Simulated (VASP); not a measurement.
# BiCl3O (Pm-3m) in VASP: notebook

Runs on BiCl3O. Level: PBE. Tasks: single point, relaxation of cell and atoms.

All numbers are computed with VASP 6.6.1; they aren't measurements. Logs are shortened: lines on timing, memory, paths and dates and some standing lists are left out, and cuts for length are marked.

## 1. The cell of the first run

The structure is cubic, space group Pm-3m (No. 221). The conventional cell has a = 5.385 Å, b = 5.385 Å, c = 5.385 Å, α = 90.00°, β = 90.00°, γ = 90.00°. Bi (site symmetry m-3m) has 6 Cl at 2.69 Å within 3.5 Å. Cl (site symmetry 4/mmm) has 2 Bi at 2.69 Å within 3.5 Å. O (site symmetry m-3m) has 12 Cl at 3.81 Å and 8 Bi at 4.66 Å within 5.0 Å.

The cell was generated, and may not be a known phase.

## 2. Single point, PBE

INCAR reads:

```
SYSTEM = BiCl3O
PREC     = Accurate       ! precision mode
ENCUT    = 520            ! plane-wave cutoff, eV
EDIFF    = 1E-7           ! SCF threshold, eV
ISMEAR   = 0              ! smearing method
SIGMA    = 0.1            ! smearing width, eV
LREAL    = .FALSE.        ! projectors in reciprocal space
LASPH    = .TRUE.         ! aspherical terms in the spheres
NELM     = 80             ! most SCF steps
ALGO     = Fast           ! electronic algorithm
ISIF     = 2              ! what is computed and relaxed
LWAVE    = .FALSE.        ! write WAVECAR
LCHARG   = .FALSE.        ! write CHGCAR
GGA      = PE             ! functional
NBANDS   = 29             ! bands
```

KPOINTS reads:

```
regular mesh
0
G
  4 4 4
  0 0 0
```

POSCAR reads:

```
BiCl3O
1.0
    5.3845959526      0.0000000000      0.0000000000
    0.0000000000      5.3845959526      0.0000000000
    0.0000000000      0.0000000000      5.3845959526
Bi Cl O
1 3 1
Direct
    0.5000000000      0.5000000000      0.5000000000
    0.0000000000      0.5000000000      0.5000000000
    0.5000000000      0.0000000000      0.5000000000
    0.5000000000      0.5000000000      0.0000000000
    0.0000000000      0.0000000000      0.0000000000
```

Potentials or basis: VASP PAW PBE potentials, release 64 (Bi_d, Cl, O).

On the command line:

```
$ cat potpaw_PBE.64/Bi_d/POTCAR potpaw_PBE.64/Cl/POTCAR potpaw_PBE.64/O/POTCAR > POTCAR
$ mpirun -np 1 vasp_std > vasp.out
```

OUTCAR:

```text
SYSTEM = BiCl3O
   PREC = Accurate
   ENCUT = 520
   EDIFF = 1E-7
   ISMEAR = 0
   LREAL = .FALSE.
   LASPH = .TRUE.
   NELM = 80
   ISIF = 2
   GGA = PE

 ion  position               nearest neighbor table
   1  0.500  0.500  0.500-   2 2.69   3 2.69   4 2.69   4 2.69   3 2.69   2 2.69
   2  0.000  0.500  0.500-   1 2.69   1 2.69
   3  0.500  0.000  0.500-   1 2.69   1 2.69
   4  0.500  0.500  0.000-   1 2.69   1 2.69
   5  0.000  0.000  0.000-

  LATTYP: Found a simple cubic cell.
 ALAT       =     5.3845959526

  Lattice vectors:

 A1 = (   5.3845959526,   0.0000000000,   0.0000000000)
 A2 = (   0.0000000000,   5.3845959526,   0.0000000000)
 A3 = (   0.0000000000,   0.0000000000,   5.3845959526)

Analysis of symmetry for initial positions (statically):
=====================================================================
 Subroutine PRICEL returns:
 Original cell was already a primitive cell.

 Routine SETGRP: Setting up the symmetry group for a
 simple cubic supercell.

 Subroutine GETGRP returns: Found 48 space group operations
 (whereof 48 operations were pure point group operations)
 out of a pool of 48 trial point group operations.

The static configuration has the point symmetry O_h .

Analysis of symmetry for dynamics (positions and initial velocities):
=====================================================================
 Subroutine PRICEL returns:
 Original cell was already a primitive cell.

 Routine SETGRP: Setting up the symmetry group for a
 simple cubic supercell.

 Subroutine GETGRP returns: Found 48 space group operations
 (whereof 48 operations were pure point group operations)
 out of a pool of 48 trial point group operations.

The dynamic configuration has the point symmetry O_h .

 Subroutine INISYM returns: Found 48 space group operations
 (whereof 48 operations are pure point group operations),
 and found     1 'primitive' translations

----------------------------------------------------------------------------------------

                                     Primitive cell

  volume of cell :     156.1203

  direct lattice vectors                    reciprocal lattice vectors
     5.384595953  0.000000000  0.000000000     0.185714956  0.000000000  0.000000000
     0.000000000  5.384595953  0.000000000     0.000000000  0.185714956  0.000000000
     0.000000000  0.000000000  5.384595953     0.000000000  0.000000000  0.185714956

  length of vectors
     5.384595953  5.384595953  5.384595953     0.185714956  0.185714956  0.185714956

  position of ions in fractional coordinates (direct lattice)
     0.500000000  0.500000000  0.500000000
     0.000000000  0.500000000  0.500000000
     0.500000000  0.000000000  0.500000000
     0.500000000  0.500000000  0.000000000
     0.000000000  0.000000000  0.000000000

  ion indices of the primitive-cell ions
   primitive index   ion index
                 1           1
                 2           2
                 3           3
                 4           4
                 5           5

----------------------------------------------------------------------------------------

 KPOINTS: regular mesh

Automatic generation of k-mesh.
 Grid dimensions read from file:
 generate k-points for:    4    4    4

 Generating k-lattice:

  Cartesian coordinates                     Fractional coordinates (reciprocal lattice)
     0.046428739  0.000000000  0.000000000     0.250000000  0.000000000  0.000000000
     0.000000000  0.046428739  0.000000000     0.000000000  0.250000000  0.000000000
     0.000000000  0.000000000  0.046428739     0.000000000  0.000000000  0.250000000

  Length of vectors
     0.046428739  0.046428739  0.046428739

  Shift w.r.t. Gamma in fractional coordinates (k-lattice)
     0.000000000  0.000000000  0.000000000

 Subroutine IBZKPT returns following result:
 ===========================================

 Found     10 irreducible k-points:

 Following reciprocal coordinates:
            Coordinates               Weight
  0.000000  0.000000  0.000000      1.000000
  0.250000  0.000000  0.000000      6.000000
  0.500000  0.000000  0.000000      3.000000
  0.250000  0.250000  0.000000     12.000000
  0.500000  0.250000  0.000000     12.000000
  0.500000  0.500000  0.000000      3.000000
  0.250000  0.250000  0.250000      8.000000
  0.500000  0.250000  0.250000     12.000000
  0.500000  0.500000  0.250000      6.000000
  0.500000  0.500000  0.500000      1.000000
   k-points           NKPTS =     10   k-points in BZ     NKDIM =     10   number of bands    NBANDS=     29
   number of dos      NEDOS =    301   number of ions     NIONS =      5
   total plane-waves  NPLWV =  64000
   dimension x,y,z NGX =    40 NGY =   40 NGZ =   40
   dimension x,y,z NGXF=    80 NGYF=   80 NGZF=   80
   ions per type =               1   3   1
   NGX,Y,Z   is equivalent  to a cutoff of  12.35, 12.35, 12.35 a.u.
   NGXF,Y,Z  is equivalent  to a cutoff of  24.70, 24.70, 24.70 a.u.
 SYSTEM =  BiCl3O
   PREC   = accura    normal or accurate (medium, high low for compatibility)
   ISTART =      0    job   : 0-new  1-cont  2-samecut
   ICHARG =      2    charge: 1-file 2-atom 10-const
   ISPIN  =      1    spin polarized calculation?
   LNONCOLLINEAR =      F non collinear calculations
   LSORBIT =      F    spin-orbit coupling
   LASPH  =      T    aspherical Exc in radial PAW
   ENCUT  =  520.0 eV  38.22 Ry    6.18 a.u.  10.01 10.01 10.01*2*pi/ulx,y,z
   NELM   =     80;   NELMIN=  2; NELMDL= -5     # of ELM steps
   EDIFF  = 0.1E-06   stopping-criterion for ELM
   LREAL  =      F    real-space projection
   EDIFFG = 0.1E-05   stopping-criterion for IOM
   NSW    =      0    number of steps for IOM
   IBRION =     -1    ionic relax: 0-MD 1-quasi-New 2-CG
   NFREE  =      0    steps in history (QN), initial steepest desc. (CG)
   ISIF   =      2    stress and relaxation
   ISYM   =      2    0-nonsym 1-usesym 2-fastsym
   POTIM  = 0.5000    time-step for ionic-motion
   TEBEG  =    0.0;   TEEND  =   0.0 temperature during run
   PSTRESS=    0.0 pullay stress
   NELECT =      42.0000    total number of electrons
   NUPDOWN=      -1.0000    fix difference up-down
   EMIN   =  10.00;   EMAX   =-10.00  energy-range for DOS
   EFERMI =   0.00;   METHOD = LEGACY
   ISMEAR =     0;   SIGMA  =   0.10  broadening in eV -4-tet -1-fermi 0-gaus
   EFERMI_NEDOS =   21; number of points for ismear=-14 and -15
   IALGO  =     68    algorithm
   IMIX   =      4    mixing-type and parameters
     AMIX     =   0.40;   BMIX     =  1.00
     AMIX_MAG =   1.60;   BMIX_MAG =  1.00
  volume/ion in A,a.u.               =      31.22       210.71
  Fermi-wavevector in a.u.,A,eV,Ry     =   1.056829  1.997118 15.196183  1.116888
  Thomas-Fermi vector in A             =   2.192079
   LORBIT       =      0    0 simple, 1 ext, 2 COOP (PROOUT), +10 PAW based schemes
   GGA     = PE    functional components
   LHFCALC =     F    Hartree Fock is set to
   AEXX    =    0.0000 exact exchange contribution
   IVDW    =     0    specifies the selected vdW correction
   LEPSILON=     F    determine dielectric tensor
   LRPA    =     F    only Hartree local field effects (RPA)
 non-spin polarized calculation
 RMM-DIIS sequential band-by-band and
 Gauss-broadening in eV      SIGMA  =   0.10
  energy-cutoff  :      520.00
  volume of cell :      156.12
 maximum number of plane-waves:      4224
   NGX = 21   NGY = 21   NGZ = 21

 number of electron      42.0000004 magnetization

 Free energy of the ion-electron system (eV)
  ---------------------------------------------------
  ext. energy  EPLUGINS =         0.00000000
  ---------------------------------------------------
  free energy    TOTEN  =       -13.44788877 eV

  energy without entropy =      -13.30869796  energy(sigma->0) =      -13.37829337

 E-fermi :  -0.8161     XC(G=0):  -7.5453

 val. band max:       -0.8170818147   @ k =   0.5000   0.5000   0.2500
 cond. band min:      -0.8158155527   @ k =   0.2500   0.2500   0.2500
 fundamental gap:      0.0012662620
 Fermi energy:        -0.8161117058

 k-point     1 :       0.0000    0.0000    0.0000
  band No.  band energies     occupation
      1     -23.4644      2.00000
      2     -23.4644      2.00000
      3     -23.4012      2.00000
      4     -23.4012      2.00000
      5     -23.4012      2.00000
      6     -15.7870      2.00000
[... 21 lines left out ...]
     28       7.3693      0.00000
     29       7.3694      0.00000

 k-point     2 :       0.2500    0.0000    0.0000
  band No.  band energies     occupation
      1     -23.4644      2.00000
      2     -23.4580      2.00000
      3     -23.4014      2.00000
      4     -23.4014      2.00000
      5     -23.4012      2.00000
      6     -15.7788      2.00000
[... 21 lines left out ...]
     28       8.1484      0.00000
     29       8.4314      0.00000

 k-point     3 :       0.5000    0.0000    0.0000
  band No.  band energies     occupation
      1     -23.4644      2.00000
      2     -23.4516      2.00000
      3     -23.4016      2.00000
      4     -23.4016      2.00000
      5     -23.4012      2.00000
      6     -15.7720      2.00000
[... 21 lines left out ...]
     28       7.7890      0.00000
     29       8.8923      0.00000

 k-point     4 :       0.2500    0.2500    0.0000
  band No.  band energies     occupation
      1     -23.4612      2.00000
      2     -23.4548      2.00000
      3     -23.4016      2.00000
      4     -23.4014      2.00000
      5     -23.4014      2.00000
      6     -15.7745      2.00000
[... 149 lines left out ...]
     28       8.8547      0.00000
     29       9.1940      0.00000

 k-point     9 :       0.5000    0.5000    0.2500
  band No.  band energies     occupation
      1     -23.4515      2.00000
      2     -23.4450      2.00000
      3     -23.4021      2.00000
      4     -23.4018      2.00000
      5     -23.4018      2.00000
      6     -15.7690      2.00000
[... 21 lines left out ...]
     28       9.0760      0.00000
     29       9.9456      0.00000

 k-point    10 :       0.5000    0.5000    0.5000
  band No.  band energies     occupation
      1     -23.4450      2.00000
      2     -23.4450      2.00000
      3     -23.4021      2.00000
      4     -23.4021      2.00000
      5     -23.4021      2.00000
      6     -15.7686      2.00000
[... 21 lines left out ...]
     28       9.4253      0.00000
     29       9.5117      0.00000

------------------------ aborting loop because EDIFF is reached ----------------------------------------

  FORCE on cell =-STRESS in cart. coord.  units (eV):
  Direction    XX          YY          ZZ          XY          YZ          ZX
  --------------------------------------------------------------------------------------
  -------------------------------------------------------------------------------------
  Total        0.1957903      0.1957903      0.1957903      0.0000000      0.0000000     -0.0000000
  in kB        2.0092894      2.0092894      2.0092894      0.0000000      0.0000000     -0.0000000
  external PRESSURE =       2.0092894 kB  Pullay stress =       0.0000000 kB

 VOLUME and BASIS-vectors are now :
 -----------------------------------------------------------------------------
  energy-cutoff  :      520.00
  volume of cell :      156.12
      direct lattice vectors                 reciprocal lattice vectors
     5.384595953  0.000000000  0.000000000     0.185714956  0.000000000  0.000000000
     0.000000000  5.384595953  0.000000000     0.000000000  0.185714956  0.000000000
     0.000000000  0.000000000  5.384595953     0.000000000  0.000000000  0.185714956

 POSITION                                       TOTAL-FORCE (eV/Angst)
 -----------------------------------------------------------------------------------
      2.69230      2.69230      2.69230         0.000000      0.000000      0.000000
      0.00000      2.69230      2.69230         0.000000      0.000000      0.000000
      2.69230      0.00000      2.69230         0.000000      0.000000      0.000000
      2.69230      2.69230      0.00000         0.000000      0.000000      0.000000
      0.00000      0.00000      0.00000         0.000000      0.000000      0.000000
 -----------------------------------------------------------------------------------
    total drift:                                0.000000      0.000000     -0.000000

  FREE ENERGIE OF THE ION-ELECTRON SYSTEM (eV)
  ---------------------------------------------------
  free  energy   TOTEN  =       -13.4478887719 eV

  energy  without entropy=      -13.3086979617  energy(sigma->0) =      -13.37829337
```

It took 82 s on 1 thread of Oxide Virtual Turin-like, shared host; peak memory 0.21 GiB.

Results:

```
Free energy            : -13.4479 eV
Pressure               : 0.2 GPa
Band gap on the k mesh : zero (bands 21 and 22 overlap by 0.06 eV)
```

Caveat: spin-orbit coupling is left out, which moves the levels of the heavy elements.

## 3. Relaxation of cell and atoms, PBE

This run uses another cell than the first one, of 22.66 Å³/atom.

INCAR reads:

```
SYSTEM = BiCl3O
  PREC = Accurate
  ENCUT = 600
  EDIFF = 1E-6
  ISMEAR = 0
  SIGMA = 0.1
  LREAL = .False.
  LASPH = .True.
  NELM = 80
  ALGO = Fast
  ISIF = 3
  LWAVE = .False.
  LCHARG = .False.
  GGA = PE
  IBRION = 2
  NSW = 90
  EDIFFG = -0.04
```

KPOINTS reads:

```
Automatic mesh
0
Gamma
  4 4 4
  0 0 0
```

POSCAR: that of step 2 with these lines changed.

```diff
@@ -2,5 +2,5 @@
 1.0
-    5.3845959526      0.0000000000      0.0000000000
-    0.0000000000      5.3845959526      0.0000000000
-    0.0000000000      0.0000000000      5.3845959526
+    4.8387437900      0.0000000000      0.0000000000
+    0.0000000000      4.8387437900      0.0000000000
+    0.0000000000      0.0000000000      4.8387437900
 Bi Cl O
```

Potentials or basis: VASP PAW PBE potentials, release 64 (Bi_d, Cl, O).

On the command line:

```
$ cat potpaw_PBE.64/Bi_d/POTCAR potpaw_PBE.64/Cl/POTCAR potpaw_PBE.64/O/POTCAR > POTCAR
$ mpirun -np 1 vasp_std > vasp.out
```

It took 2.9 min on 1 thread of Oxide Virtual Turin-like, shared host; peak memory 0.22 GiB.

The run converged. Its results:

```yaml
Free_energy: -13.4285 eV
Relaxed_volume: 31.38 Å³/atom
Relaxed_cell: a = 5.394 Å, b = 5.394 Å, c = 5.394 Å, α = 90.00°, β = 90.00°, γ = 90.00°
Space_group_after_relaxing_to_0.1_Å: Pm-3m (No. 221)
Energy_gained_by_relaxing: 396.7 meV/atom
Ionic_steps: 4
Pressure_after_relaxing: 0.0 GPa
Band_gap_on_the_k_mesh: zero (bands 21 and 22 overlap by 0.06 eV)
```

Step by step:
```csv
step,energy change (eV),largest force (eV/Å),pressure (GPa),volume (Å³)
1,0.0000,0.0000,19.87,113.29
2,-1.9380,0.0000,-1.57,165.89
3,-1.9815,0.0000,0.37,154.96
4,-1.9836,0.0000,-0.01,156.92
```

Final structure:
```
Bi Cl O
1.0
     5.39373    0.00000    0.00000
     0.00000    5.39373    0.00000
     0.00000    0.00000    5.39373
Bi Cl O
1 3 1
Direct
  0.50000 0.50000 0.50000
  0.00000 0.50000 0.50000
  0.50000 0.00000 0.50000
  0.50000 0.50000 0.00000
  0.00000 0.00000 0.00000
```

Levels at points of the mesh, in eV from the Fermi level:
```csv
k point,band 18,band 19,band 20,band 21,band 22,band 23,band 24,band 25
"(0.00, 0.00, 0.00)",-0.98,-0.98,0.02,0.02,0.02,6.72,6.84,8.20
"(0.50, 0.00, 0.00)",-1.00,-0.99,-0.13,-0.04,-0.04,2.93,6.12,6.12
"(0.50, 0.50, 0.00)",-0.49,-0.17,-0.11,-0.03,-0.03,2.42,2.42,5.63
"(0.50, 0.50, 0.50)",-0.49,0.02,0.02,0.02,0.63,1.85,1.85,1.85
```

Caveat: the volume moved by over 15 % at a fixed basis, so the end points are rough; spin-orbit coupling is left out, which moves the levels of the heavy elements.
